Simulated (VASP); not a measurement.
# Al (R-3m) in VASP: a series of runs

Al is run at these levels: PBE; tasks: single point.

Program: VASP 6.6.1. These are calculated values, not measurements. Logs are shortened: lines on timing, memory, paths and dates and some standing lists are left out, and cuts for length are marked.

### Step 1. The cell of the first run

Symmetry: R-3m, No. 166, trigonal system. The conventional cell has a = 4.305 Å, b = 4.305 Å, c = 3.164 Å, α = 90.00°, β = 90.00°, γ = 120.00°. Al (site symmetry -3m) has 14 Al at 2.70 to 3.26 Å within 3.6 Å.

### Step 2. Single point, PBE

Contents of INCAR:

```
PREC = Accurate ; ENCUT = 520
EDIFF = 1E-6 ; ISMEAR = 0
SIGMA = 0.15 ; LREAL = F
LASPH = T ; NELM = 100
ALGO = Fast ; ISIF = 2
LWAVE = F ; LCHARG = F
GGA = PE ; NBANDS = 8
```

Contents of KPOINTS:

```
regular mesh
0
Gamma
  28 28 28
```

Contents of POSCAR:

```
Al
1.0
   -1.4206597027      1.6236110887      1.6236110887
    1.6236110887     -1.4206597027      1.6236110887
    1.6236110887      1.6236110887     -1.4206597027
Al
1
Direct
    0.0000000000      0.0000000000      0.0000000000
```

Potentials or basis: VASP PAW PBE potentials, release 64 (Al).

Command:

```sh
$ cat potpaw_PBE.64/Al/POTCAR > POTCAR
$ mpirun -np 1 vasp_std > vasp.out
```

OUTCAR:

```text
PREC = Accurate
   ENCUT = 520
   EDIFF = 1E-6
   ISMEAR = 0
   LREAL = F
   LASPH = T
   NELM = 100
   ISIF = 2
   GGA = PE

 ion  position               nearest neighbor table
   1  0.000  0.000  0.000-

  LATTYP: Found a trigonal (rhomboedric) cell.
 ALAT       =     2.7000925772
 COS(alpha) =    -0.2711864407

  Lattice vectors:

 A1 = (  -1.4206597027,   1.6236110887,   1.6236110887)
 A2 = (   1.6236110887,  -1.4206597027,   1.6236110887)
 A3 = (   1.6236110887,   1.6236110887,  -1.4206597027)

Analysis of symmetry for initial positions (statically):
=====================================================================
 Subroutine PRICEL returns:
 Original cell was already a primitive cell.

 Routine SETGRP: Setting up the symmetry group for a
 trigonal (rhombohedral) supercell.

 Subroutine GETGRP returns: Found 12 space group operations
 (whereof 12 operations were pure point group operations)
 out of a pool of 12 trial point group operations.

The static configuration has the point symmetry D_3d.

Analysis of symmetry for dynamics (positions and initial velocities):
=====================================================================
 Subroutine PRICEL returns:
 Original cell was already a primitive cell.

 Routine SETGRP: Setting up the symmetry group for a
 trigonal (rhombohedral) supercell.

 Subroutine GETGRP returns: Found 12 space group operations
 (whereof 12 operations were pure point group operations)
 out of a pool of 12 trial point group operations.

The dynamic configuration has the point symmetry D_3d.

 Subroutine INISYM returns: Found 12 space group operations
 (whereof 12 operations are pure point group operations),
 and found     1 'primitive' translations

----------------------------------------------------------------------------------------

                                     Primitive cell

  volume of cell :      16.9278

  direct lattice vectors                    reciprocal lattice vectors
    -1.420659703  1.623611089  1.623611089    -0.036498432  0.291987458  0.291987458
     1.623611089 -1.420659703  1.623611089     0.291987458 -0.036498432  0.291987458
     1.623611089  1.623611089 -1.420659703     0.291987458  0.291987458 -0.036498432

  length of vectors
     2.700092577  2.700092577  2.700092577     0.414542503  0.414542503  0.414542503

  position of ions in fractional coordinates (direct lattice)
     0.000000000  0.000000000  0.000000000

  ion indices of the primitive-cell ions
   primitive index   ion index
                 1           1

----------------------------------------------------------------------------------------

 KPOINTS: regular mesh

Automatic generation of k-mesh.
 Grid dimensions read from file:
 generate k-points for:   28   28   28

 Generating k-lattice:

  Cartesian coordinates                     Fractional coordinates (reciprocal lattice)
    -0.001303515  0.010428123  0.010428123     0.035714286  0.000000000  0.000000000
     0.010428123 -0.001303515  0.010428123     0.000000000  0.035714286  0.000000000
     0.010428123  0.010428123 -0.001303515     0.000000000  0.000000000  0.035714286

  Length of vectors
     0.014805089  0.014805089  0.014805089

  Shift w.r.t. Gamma in fractional coordinates (k-lattice)
     0.000000000  0.000000000  0.000000000

 Subroutine IBZKPT returns following result:
 ===========================================

 Found   2045 irreducible k-points:

 Following reciprocal coordinates:
            Coordinates               Weight
  0.000000  0.000000  0.000000      1.000000
  0.035714  0.000000  0.000000      6.000000
  0.071429  0.000000  0.000000      6.000000
  0.107143  0.000000  0.000000      6.000000
  0.142857  0.000000 -0.000000      6.000000
  0.178571 -0.000000 -0.000000      6.000000
[... 16 lines left out ...]
  0.285714  0.035714 -0.000000     12.000000
  0.321429  0.035714  0.000000     12.000000
 [... further k-points ...]
   k-points           NKPTS =   2045   k-points in BZ     NKDIM =   2045   number of bands    NBANDS=      8
   number of dos      NEDOS =    301   number of ions     NIONS =      1
   total plane-waves  NPLWV =   8000
   dimension x,y,z NGX =    20 NGY =   20 NGZ =   20
   dimension x,y,z NGXF=    40 NGYF=   40 NGZF=   40
   ions per type =               1
   NGX,Y,Z   is equivalent  to a cutoff of  12.31, 12.31, 12.31 a.u.
   NGXF,Y,Z  is equivalent  to a cutoff of  24.63, 24.63, 24.63 a.u.
 SYSTEM =  unknown system
   PREC   = accura    normal or accurate (medium, high low for compatibility)
   ISTART =      0    job   : 0-new  1-cont  2-samecut
   ICHARG =      2    charge: 1-file 2-atom 10-const
   ISPIN  =      1    spin polarized calculation?
   LNONCOLLINEAR =      F non collinear calculations
   LSORBIT =      F    spin-orbit coupling
   LASPH  =      T    aspherical Exc in radial PAW
   ENCUT  =  520.0 eV  38.22 Ry    6.18 a.u.   5.02  5.02  5.02*2*pi/ulx,y,z
   NELM   =    100;   NELMIN=  2; NELMDL= -5     # of ELM steps
   EDIFF  = 0.1E-05   stopping-criterion for ELM
   LREAL  =      F    real-space projection
   EDIFFG = 0.1E-04   stopping-criterion for IOM
   NSW    =      0    number of steps for IOM
   IBRION =     -1    ionic relax: 0-MD 1-quasi-New 2-CG
   NFREE  =      0    steps in history (QN), initial steepest desc. (CG)
   ISIF   =      2    stress and relaxation
   ISYM   =      2    0-nonsym 1-usesym 2-fastsym
   POTIM  = 0.5000    time-step for ionic-motion
   TEBEG  =    0.0;   TEEND  =   0.0 temperature during run
   PSTRESS=    0.0 pullay stress
   NELECT =       3.0000    total number of electrons
   NUPDOWN=      -1.0000    fix difference up-down
   EMIN   =  10.00;   EMAX   =-10.00  energy-range for DOS
   EFERMI =   0.00;   METHOD = LEGACY
   ISMEAR =     0;   SIGMA  =   0.15  broadening in eV -4-tet -1-fermi 0-gaus
   EFERMI_NEDOS =   21; number of points for ismear=-14 and -15
   IALGO  =     68    algorithm
   IMIX   =      4    mixing-type and parameters
     AMIX     =   0.40;   BMIX     =  1.00
     AMIX_MAG =   1.60;   BMIX_MAG =  1.00
  volume/ion in A,a.u.               =      16.93       114.23
  Fermi-wavevector in a.u.,A,eV,Ry     =   0.919563  1.737722 11.505037  0.845596
  Thomas-Fermi vector in A             =   2.044771
   LORBIT       =      0    0 simple, 1 ext, 2 COOP (PROOUT), +10 PAW based schemes
   GGA     = PE    functional components
   LHFCALC =     F    Hartree Fock is set to
   AEXX    =    0.0000 exact exchange contribution
   IVDW    =     0    specifies the selected vdW correction
   LEPSILON=     F    determine dielectric tensor
   LRPA    =     F    only Hartree local field effects (RPA)
 non-spin polarized calculation
 RMM-DIIS sequential band-by-band and
 Gauss-broadening in eV      SIGMA  =   0.15
  energy-cutoff  :      520.00
  volume of cell :       16.93
 maximum number of plane-waves:       466
   NGX =  9   NGY =  9   NGZ =  9

 number of electron       3.0000000 magnetization

 Free energy of the ion-electron system (eV)
  ---------------------------------------------------
  ext. energy  EPLUGINS =         0.00000000
  ---------------------------------------------------
  free energy    TOTEN  =        -3.57971411 eV

  energy without entropy =       -3.57462227  energy(sigma->0) =       -3.57716819

 E-fermi :   7.6721     XC(G=0): -10.0942

 val. band max:        7.6712668947   @ k =   0.2857   0.2857   0.0714
 cond. band min:       7.6722379406   @ k =  -0.3929   0.4643   0.1429
 fundamental gap:      0.0009710459
 Fermi energy:         7.6721363492

 k-point     1 :       0.0000    0.0000    0.0000
  band No.  band energies     occupation
      1      -3.2353      2.00000
      2      18.8406      0.00000
      3      18.8406      0.00000
      4      19.5986      0.00000
      5      21.1434      0.00000
      6      21.1434      0.00000
      7      22.3858      0.00000
      8      25.7593      0.00000

 k-point     2 :       0.0357    0.0000    0.0000
  band No.  band energies     occupation
      1      -3.2029      2.00000
      2      18.1699      0.00000
      3      18.7347      0.00000
      4      19.5617      0.00000
      5      21.2590      0.00000
      6      21.6120      0.00000
      7      22.5890      0.00000
      8      25.5126      0.00000

 k-point     3 :       0.0714    0.0000    0.0000
  band No.  band energies     occupation
      1      -3.1056      2.00000
      2      16.9578      0.00000
      3      18.4752      0.00000
      4      19.3300      0.00000
      5      21.5231      0.00000
      6      22.3036      0.00000
      7      23.1953      0.00000
      8      25.0188      0.00000

 k-point     4 :       0.1071    0.0000    0.0000
  band No.  band energies     occupation
      1      -2.9438      2.00000
      2      15.6364      0.00000
      3      18.1537      0.00000
      4      19.0121      0.00000
      5      21.7536      0.00000
      6      22.7467      0.00000
      7      23.9857      0.00000
      8      24.6050      0.00000

 k-point     5 :       0.1429    0.0000   -0.0000
  band No.  band energies     occupation
      1      -2.7174      2.00000
      2      14.2971      0.00000
      3      17.8260      0.00000
      4      18.6811      0.00000
      5      21.7435      0.00000
      6      22.8566      0.00000
      7      24.5255      0.00000
      8      24.6158      0.00000
[... 177 lines left out ...]
 k-point    22 :       0.2500    0.0357   -0.0000
  band No.  band energies     occupation
      1      -1.4560      2.00000
      2       9.9782      0.00000
      3      15.9590      0.00000
      4      17.3593      0.00000
      5      20.9411      0.00000
      6      22.5010      0.00000
      7      26.5804      0.00000
      8      27.0616      0.00000

 k-point    23 :       0.2857    0.0357   -0.0000
  band No.  band energies     occupation
      1      -0.9524      2.00000
      2       8.7835      0.00000
      3      15.7993      0.00000
      4      17.1988      0.00000
      5      20.4500      0.00000
      6      22.0833      0.00000
      7      27.0997      0.00000
      8      27.7563      0.00000

 k-point    24 :       0.3214    0.0357    0.0000
  band No.  band energies     occupation
      1      -0.3870      2.00000
      2       7.6368      1.26134
      3      15.6915      0.00000
      4      17.0858      0.00000
      5      19.9989      0.00000
      6      21.6928      0.00000
      7      27.6323      0.00000
      8      28.4238      0.00000

 [... further k-points ...]

------------------------ aborting loop because EDIFF is reached ----------------------------------------

  FORCE on cell =-STRESS in cart. coord.  units (eV):
  Direction    XX          YY          ZZ          XY          YZ          ZX
  --------------------------------------------------------------------------------------
  -------------------------------------------------------------------------------------
  Total        0.3194872      0.3194872      0.3194872     -0.3629496     -0.3629496     -0.3629496
  in kB       30.2386857     30.2386857     30.2386857    -34.3522979    -34.3522979    -34.3522979
  external PRESSURE =      30.2386857 kB  Pullay stress =       0.0000000 kB

 VOLUME and BASIS-vectors are now :
 -----------------------------------------------------------------------------
  energy-cutoff  :      520.00
  volume of cell :       16.93
      direct lattice vectors                 reciprocal lattice vectors
    -1.420659703  1.623611089  1.623611089    -0.036498432  0.291987458  0.291987458
     1.623611089 -1.420659703  1.623611089     0.291987458 -0.036498432  0.291987458
     1.623611089  1.623611089 -1.420659703     0.291987458  0.291987458 -0.036498432

 POSITION                                       TOTAL-FORCE (eV/Angst)
 -----------------------------------------------------------------------------------
      0.00000      0.00000      0.00000         0.000000     -0.000000      0.000000
 -----------------------------------------------------------------------------------
    total drift:                                0.000000      0.000000     -0.000000

  FREE ENERGIE OF THE ION-ELECTRON SYSTEM (eV)
  ---------------------------------------------------
  free  energy   TOTEN  =        -3.5797141116 eV

  energy  without entropy=       -3.5746222717  energy(sigma->0) =       -3.57716819
```

Wall time 2.1 min (1 thread of Intel Xeon 6975P-C (Granite Rapids), shared host); peak memory 0.32 GiB.

What came out:

```
Free energy            : -3.5797 eV
Pressure               : 3.0 GPa
Band gap on the k mesh : zero (an odd number of electrons rules out a gap without spin polarisation)
```

Caveat: the cell stands under pressure.

### Step 3. Single point, PBE

Contents of INCAR:

```
SYSTEM = Al
PREC     = Accurate       ! precision mode
ENCUT    = 520            ! plane-wave cutoff, eV
EDIFF    = 1E-6           ! SCF threshold, eV
ISMEAR   = 0              ! smearing method
SIGMA    = 0.15           ! smearing width, eV
LREAL    = .False.        ! projectors in reciprocal space
LASPH    = .True.         ! aspherical terms in the spheres
NELM     = 100            ! most SCF steps
ALGO     = Fast           ! electronic algorithm
ISIF     = 2              ! what is computed and relaxed
LWAVE    = .False.        ! write WAVECAR
LCHARG   = .False.        ! write CHGCAR
GGA      = PE             ! functional
NBANDS   = 8              ! bands
```

Contents of KPOINTS:

```
Automatic mesh
0
Gamma
  28 28 28
  0 0 0
```

Contents of POSCAR:

```
Al
1.0
   -1.0390520607      1.6715185324      1.6715185324
    1.6715185324     -1.0390520607      1.6715185324
    1.6715185324      1.6715185324     -1.0390520607
Al
1
Direct
    0.0000000000      0.0000000000      0.0000000000
```

Potentials or basis: VASP PAW PBE potentials, release 64 (Al).

Command:

```sh
$ cat potpaw_PBE.64/Al/POTCAR > POTCAR
$ mpirun -np 1 vasp_std > vasp.out
```

Run time: 1.7 min. Hardware: 1 thread of Intel Xeon 6975P-C (Granite Rapids), shared host; peak memory 0.32 GiB.

It converged, with:

* Free energy: -3.3114 eV
* Pressure: 12.9 GPa
* Band gap on the k mesh: zero (an odd number of electrons rules out a gap without spin polarisation)

Stress tensor (GPa, compression positive):
```
12.88 -2.84 -2.84
-2.84 12.88 -2.84
-2.84 -2.84 12.88
```

Levels at points of the mesh, in eV from the Fermi level:
```
           k point  band 1  band 2  band 3  band 4  band 5  band 6  band 7
(0.00, 0.00, 0.00)  -10.76    8.58    8.58   10.26   10.80   10.80   17.17
(0.50, 0.00, 0.00)   -5.53   -4.91   10.66   13.39   13.80   14.76   16.73
(0.50, 0.50, 0.00)   -1.79   -0.34    0.56    2.43   17.18   17.41   17.69
(0.50, 0.50, 0.50)    2.40    2.40    4.60    4.60    4.75    6.51   10.80
```

Caveat: the cell stands under pressure.
